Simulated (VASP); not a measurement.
# CaBC (P6_3/mmc) in VASP: notebook

The runs below take CaBC through single point, with PBE.

Everything below comes from runs of VASP 6.6.1. Logs are shortened: lines on timing, memory, paths and dates and some standing lists are left out, and cuts for length are marked.

## 1. The cell of the first run

Symmetry: P6_3/mmc, No. 194, hexagonal system. The conventional cell has a = 3.127 Å, b = 3.127 Å, c = 7.352 Å, α = 90.00°, β = 90.00°, γ = 120.00°. Ca (site symmetry -3m) has 6 B at 2.58 Å and 6 C at 2.58 Å and 6 Ca at 3.13 Å within 3.4 Å. Within 2.4 Å of B (site symmetry -6m2) lie 3 C at 1.81 Å. Within 2.4 Å of C (site symmetry -6m2) lie 3 B at 1.81 Å.

## 2. Single point, PBE

INCAR reads:

```
SYSTEM = CaBC
PREC     = Accurate       ! precision mode
ENCUT    = 520            ! plane-wave cutoff, eV
EDIFF    = 1E-6           ! SCF threshold, eV
ISMEAR   = 0              ! smearing method
SIGMA    = 0.15           ! smearing width, eV
LREAL    = .FALSE.        ! projectors in reciprocal space
LASPH    = .TRUE.         ! aspherical terms in the spheres
NELM     = 100            ! most SCF steps
ALGO     = Normal         ! electronic algorithm
ISIF     = 2              ! what is computed and relaxed
LWAVE    = .FALSE.        ! write WAVECAR
LCHARG   = .TRUE.         ! write CHGCAR
GGA      = PE             ! functional
LELF     = .TRUE.         ! ELF
LVHAR    = .TRUE.       
NBANDS   = 26             ! bands
```

KPOINTS reads:

```
regular mesh
0
G
  24 24 8
  0 0 0
```

POSCAR reads:

```
CaBC
1.0
    3.1268610200      0.0000000000      0.0000000000
   -1.5634305100      2.7079410774      0.0000000000
    0.0000000000      0.0000000000      7.3520616845
Ca B C
2 2 2
Direct
    0.0000000000      0.0000000000      0.0000000000
    0.0000000000      0.0000000000      0.5000000000
    0.6666666667      0.3333333333      0.2500000000
    0.3333333333      0.6666666667      0.7500000000
    0.6666666667      0.3333333333      0.7500000000
    0.3333333333      0.6666666667      0.2500000000
```

Potentials or basis: VASP PAW PBE potentials, release 64 (Ca_sv, B, C).

On the command line:

```
cat potpaw_PBE.64/Ca_sv/POTCAR potpaw_PBE.64/B/POTCAR potpaw_PBE.64/C/POTCAR > POTCAR
mpirun -np 1 vasp_std > vasp.out
```

OUTCAR:

```text
SYSTEM = CaBC
   PREC = Accurate
   ENCUT = 520
   EDIFF = 1E-6
   ISMEAR = 0
   LREAL = .FALSE.
   LASPH = .TRUE.
   NELM = 100
   ISIF = 2
   GGA = PE

 ion  position               nearest neighbor table
   1  0.000  0.000  0.000-   3 2.58   4 2.58   5 2.58   6 2.58   4 2.58   6 2.58   3 2.58   5 2.58
                             3 2.58   5 2.58   4 2.58   6 2.58
   2  0.000  0.000  0.500-   3 2.58   4 2.58   5 2.58   6 2.58   4 2.58   6 2.58   3 2.58   5 2.58
                             3 2.58   5 2.58   4 2.58   6 2.58
   3  0.667  0.333  0.250-   6 1.81   6 1.81   6 1.81   1 2.58   2 2.58   1 2.58   2 2.58   1 2.58
                             2 2.58
   4  0.333  0.667  0.750-   5 1.81   5 1.81   5 1.81   1 2.58   2 2.58   2 2.58   1 2.58   2 2.58
                             1 2.58
   5  0.667  0.333  0.750-   4 1.81   4 1.81   4 1.81   1 2.58   2 2.58   1 2.58   2 2.58   1 2.58
                             2 2.58
   6  0.333  0.667  0.250-   3 1.81   3 1.81   3 1.81   1 2.58   2 2.58   2 2.58   1 2.58   2 2.58
                             1 2.58

  LATTYP: Found a hexagonal cell.
 ALAT       =     3.1268610200
 C/A-ratio  =     2.3512595019

  Lattice vectors:

 A1 = (   3.1268610200,   0.0000000000,   0.0000000000)
 A2 = (  -1.5634305100,   2.7079410774,   0.0000000000)
 A3 = (   0.0000000000,   0.0000000000,   7.3520616845)

Analysis of symmetry for initial positions (statically):
=====================================================================
 Subroutine PRICEL returns:
 Original cell was already a primitive cell.

 Routine SETGRP: Setting up the symmetry group for a
 hexagonal supercell.

 Subroutine GETGRP returns: Found 24 space group operations
 (whereof 12 operations were pure point group operations)
 out of a pool of 24 trial point group operations.

The static configuration has the point symmetry D_3d.
 The point group associated with its full space group is D_6h.

Analysis of symmetry for dynamics (positions and initial velocities):
=====================================================================
 Subroutine PRICEL returns:
 Original cell was already a primitive cell.

 Routine SETGRP: Setting up the symmetry group for a
 hexagonal supercell.

 Subroutine GETGRP returns: Found 24 space group operations
 (whereof 12 operations were pure point group operations)
 out of a pool of 24 trial point group operations.

The dynamic configuration has the point symmetry D_3d.
 The point group associated with its full space group is D_6h.

 Subroutine INISYM returns: Found 24 space group operations
 (whereof 12 operations are pure point group operations),
 and found     1 'primitive' translations

----------------------------------------------------------------------------------------

                                     Primitive cell

  volume of cell :      62.2525

  direct lattice vectors                    reciprocal lattice vectors
     3.126861020  0.000000000  0.000000000     0.319809545  0.184642127  0.000000000
    -1.563430510  2.707941077  0.000000000     0.000000000  0.369284254  0.000000000
     0.000000000  0.000000000  7.352061684     0.000000000  0.000000000  0.136016269

  length of vectors
     3.126861020  3.126861020  7.352061684     0.369284254  0.369284254  0.136016269

  position of ions in fractional coordinates (direct lattice)
     0.000000000  0.000000000  0.000000000
     0.000000000  0.000000000  0.500000000
     0.666666667  0.333333333  0.250000000
     0.333333333  0.666666667  0.750000000
     0.666666667  0.333333333  0.750000000
     0.333333333  0.666666667  0.250000000

  ion indices of the primitive-cell ions
   primitive index   ion index
                 1           1
                 2           2
                 3           3
                 4           4
                 5           5
                 6           6

----------------------------------------------------------------------------------------

 KPOINTS: regular mesh

Automatic generation of k-mesh.
 Grid dimensions read from file:
 generate k-points for:   24   24    8

 Generating k-lattice:

  Cartesian coordinates                     Fractional coordinates (reciprocal lattice)
     0.013325398  0.007693422  0.000000000     0.041666667  0.000000000  0.000000000
     0.000000000  0.015386844  0.000000000     0.000000000  0.041666667  0.000000000
     0.000000000  0.000000000  0.017002034     0.000000000  0.000000000  0.125000000

  Length of vectors
     0.015386844  0.015386844  0.017002034

  Shift w.r.t. Gamma in fractional coordinates (k-lattice)
     0.000000000  0.000000000  0.000000000

 Subroutine IBZKPT returns following result:
 ===========================================

 Found    305 irreducible k-points:

 Following reciprocal coordinates:
            Coordinates               Weight
  0.000000  0.000000  0.000000      1.000000
  0.041667 -0.000000  0.000000      6.000000
  0.083333 -0.000000  0.000000      6.000000
  0.125000 -0.000000  0.000000      6.000000
  0.166667 -0.000000  0.000000      6.000000
  0.208333  0.000000  0.000000      6.000000
[... 16 lines left out ...]
  0.416667  0.041667  0.000000     12.000000
  0.458333  0.041667  0.000000     12.000000
 [... further k-points ...]
   k-points           NKPTS =    305   k-points in BZ     NKDIM =    305   number of bands    NBANDS=     26
   number of dos      NEDOS =    301   number of ions     NIONS =      6
   total plane-waves  NPLWV =  32256
   dimension x,y,z NGX =    24 NGY =   24 NGZ =   56
   dimension x,y,z NGXF=    48 NGYF=   48 NGZF=  112
   ions per type =               2   2   2
   NGX,Y,Z   is equivalent  to a cutoff of  12.76, 12.76, 12.66 a.u.
   NGXF,Y,Z  is equivalent  to a cutoff of  25.52, 25.52, 25.33 a.u.
 SYSTEM =  CaBC
   PREC   = accura    normal or accurate (medium, high low for compatibility)
   ISTART =      0    job   : 0-new  1-cont  2-samecut
   ICHARG =      2    charge: 1-file 2-atom 10-const
   ISPIN  =      1    spin polarized calculation?
   LNONCOLLINEAR =      F non collinear calculations
   LSORBIT =      F    spin-orbit coupling
   LASPH  =      T    aspherical Exc in radial PAW
   ENCUT  =  520.0 eV  38.22 Ry    6.18 a.u.   5.81  5.81 13.67*2*pi/ulx,y,z
   NELM   =    100;   NELMIN=  2; NELMDL= -5     # of ELM steps
   EDIFF  = 0.1E-05   stopping-criterion for ELM
   LREAL  =      F    real-space projection
   EDIFFG = 0.1E-04   stopping-criterion for IOM
   NSW    =      0    number of steps for IOM
   IBRION =     -1    ionic relax: 0-MD 1-quasi-New 2-CG
   NFREE  =      0    steps in history (QN), initial steepest desc. (CG)
   ISIF   =      2    stress and relaxation
   ISYM   =      2    0-nonsym 1-usesym 2-fastsym
   POTIM  = 0.5000    time-step for ionic-motion
   TEBEG  =    0.0;   TEEND  =   0.0 temperature during run
   PSTRESS=    0.0 pullay stress
   NELECT =      34.0000    total number of electrons
   NUPDOWN=      -1.0000    fix difference up-down
   EMIN   =  10.00;   EMAX   =-10.00  energy-range for DOS
   EFERMI =   0.00;   METHOD = LEGACY
   ISMEAR =     0;   SIGMA  =   0.15  broadening in eV -4-tet -1-fermi 0-gaus
   EFERMI_NEDOS =   21; number of points for ismear=-14 and -15
   IALGO  =     38    algorithm
   IMIX   =      4    mixing-type and parameters
     AMIX     =   0.40;   BMIX     =  1.00
     AMIX_MAG =   1.60;   BMIX_MAG =  1.00
  volume/ion in A,a.u.               =      10.38        70.02
  Fermi-wavevector in a.u.,A,eV,Ry     =   1.338183  2.528799 24.364410  1.790734
  Thomas-Fermi vector in A             =   2.466673
   LORBIT       =      0    0 simple, 1 ext, 2 COOP (PROOUT), +10 PAW based schemes
   GGA     = PE    functional components
   LHFCALC =     F    Hartree Fock is set to
   AEXX    =    0.0000 exact exchange contribution
   IVDW    =     0    specifies the selected vdW correction
   LEPSILON=     F    determine dielectric tensor
   LRPA    =     F    only Hartree local field effects (RPA)
 non-spin polarized calculation
 Gauss-broadening in eV      SIGMA  =   0.15
  energy-cutoff  :      520.00
  volume of cell :       62.25
 maximum number of plane-waves:      1708
 NGX is ok and might be reduce to    24

 number of electron      33.9999997 magnetization

 Free energy of the ion-electron system (eV)
  ---------------------------------------------------
  ext. energy  EPLUGINS =         0.00000000
  ---------------------------------------------------
  free energy    TOTEN  =       -35.24222609 eV

  energy without entropy =      -35.22730365  energy(sigma->0) =      -35.23476487

 E-fermi :   6.7564     XC(G=0): -11.6545

 val. band max:        6.7514163502   @ k =   0.2917   0.2083   0.2500
 cond. band min:       6.7646811679   @ k =   0.2917  -0.0000   0.0000
 fundamental gap:      0.0132648177
 Fermi energy:         6.7563936137

 k-point     1 :       0.0000    0.0000    0.0000
  band No.  band energies     occupation
      1     -32.8741      2.00000
      2     -32.8524      2.00000
      3     -14.6599      2.00000
      4     -14.1153      2.00000
      5     -13.5097      2.00000
      6     -13.5097      2.00000
[... 18 lines left out ...]
     25      11.8402      0.00000
     26      11.8985      0.00000

 k-point     2 :       0.0417   -0.0000    0.0000
  band No.  band energies     occupation
      1     -32.8712      2.00000
      2     -32.8496      2.00000
      3     -14.6520      2.00000
      4     -14.1111      2.00000
      5     -13.5322      2.00000
      6     -13.5139      2.00000
[... 18 lines left out ...]
     25      11.8133      0.00000
     26      11.8643      0.00000

 k-point     3 :       0.0833   -0.0000    0.0000
  band No.  band energies     occupation
      1     -32.8628      2.00000
      2     -32.8415      2.00000
      3     -14.6287      2.00000
      4     -14.0988      2.00000
      5     -13.5972      2.00000
      6     -13.5642      2.00000
[... 572 lines left out ...]
 k-point    23 :       0.4167    0.0417    0.0000
  band No.  band energies     occupation
      1     -32.7091      2.00000
      2     -32.6919      2.00000
      3     -14.6081      2.00000
      4     -14.4894      2.00000
      5     -14.1835      2.00000
      6     -13.8725      2.00000
[... 18 lines left out ...]
     25      13.7976      0.00000
     26      14.0508      0.00000

 k-point    24 :       0.4583    0.0417    0.0000
  band No.  band energies     occupation
      1     -32.7032      2.00000
      2     -32.6862      2.00000
      3     -14.6417      2.00000
      4     -14.5213      2.00000
      5     -14.1660      2.00000
      6     -13.8639      2.00000
[... 18 lines left out ...]
     25      13.6944      0.00000
     26      14.2497      0.00000

 [... further k-points ...]
[... 5 lines left out ...]
  --------------------------------------------------------------------------------------
  -------------------------------------------------------------------------------------
  Total       -5.1763363     -5.1763363     10.9866902      0.0000000      0.0000000     -0.0000000
  in kB     -133.2220570   -133.2220570    282.7616656      0.0000000      0.0000000     -0.0000000
  external PRESSURE =       5.4391839 kB  Pullay stress =       0.0000000 kB

 VOLUME and BASIS-vectors are now :
 -----------------------------------------------------------------------------
  energy-cutoff  :      520.00
  volume of cell :       62.25
      direct lattice vectors                 reciprocal lattice vectors
     3.126861020  0.000000000  0.000000000     0.319809545  0.184642127  0.000000000
    -1.563430510  2.707941077  0.000000000     0.000000000  0.369284254  0.000000000
     0.000000000  0.000000000  7.352061684     0.000000000  0.000000000  0.136016269

 POSITION                                       TOTAL-FORCE (eV/Angst)
 -----------------------------------------------------------------------------------
      0.00000      0.00000      0.00000         0.000000      0.000000      0.000000
      0.00000      0.00000      3.67603         0.000000      0.000000      0.000000
      1.56343      0.90265      1.83802        -0.000000      0.000000      0.000000
     -0.00000      1.80529      5.51405         0.000000     -0.000000      0.000000
      1.56343      0.90265      5.51405         0.000000      0.000000     -0.000000
     -0.00000      1.80529      1.83802         0.000000      0.000000     -0.000000
 -----------------------------------------------------------------------------------
    total drift:                               -0.000000      0.000000      0.000000

  FREE ENERGIE OF THE ION-ELECTRON SYSTEM (eV)
  ---------------------------------------------------
  free  energy   TOTEN  =       -35.2422260856 eV

  energy  without entropy=      -35.2273036473  energy(sigma->0) =      -35.23476487
```

Wall time 3.6 min (1 thread of Intel Xeon 6975P-C (Granite Rapids), shared host); peak memory 0.52 GiB.

What came out:

```yaml
Free_energy: -35.2422 eV
Pressure: 0.5 GPa
Band_gap_on_the_k_mesh: zero (bands 17 and 18 overlap by 3.08 eV)
```

Caveat: the stress differs along the axes, from -13 to 28 GPa.

(Part 1 of 2 ends here.)
